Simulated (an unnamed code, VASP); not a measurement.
# Sn3GeCl in VASP and in the unnamed code

```
Sn Ge Cl
1.0
     4.74808    0.00000    0.00000
     0.00000    4.74808    0.00000
     0.00000    0.00000    4.74808
Sn Ge Cl
3 1 1
Direct
  0.50000 0.00000 0.00000
  0.00000 0.50000 0.00000
  0.00000 0.00000 0.50000
  0.00000 0.00000 0.00000
  0.50000 0.50000 0.50000
```

Change from the starting cell: species swapped into the KMgF3 type (Pm-3m, No. 221).

Alike in both runs: task relaxation of cell and atoms; functional PBE; k mesh 4 × 4 × 4; occupations gaussian, width 0.1 eV; no spin polarisation.

```csv
,VASP,unnamed code
version,VASP 6.6.1,unnamed code
potentials or method,"VASP PAW PBE potentials, release 64 (Sn_d, Ge_d, Cl), cutoff 600 eV","scalar-relativistic, plane waves, PAW"
valence electrons in the cell,63,63
```

VASP gave:

```
gap on the k mesh at the Fermi level, each at its own relaxed structure (eV) : none
relaxed volume (Å³/atom)                                                     : 33.17
relaxed cell length with the largest relative difference (Å)                 : 5.494
```

Which values does the unnamed code return?

gap on the k mesh at the Fermi level, each at its own relaxed structure (eV): none; relaxed volume (Å³/atom): 32.86; relaxed cell length with the largest relative difference (Å): 5.477.

A gap of «none» marks a metal or a gap that the smearing closes.

Noted on VASP's run: the volume moved by over 15 %.

Run times:

- unnamed code: 29 s of wall time on 1 thread of an Arm Neoverse V1, started by `dft run input.yaml --threads 1 --pin off --max-ram 2048MiB --backend cpu --events-out ev --progress --plain --runs-dir out`.

Each run was timed once on a shared host, so it is rough. The unnamed code's time covers its whole relaxation, of 8 steps. The unnamed code was a development build.
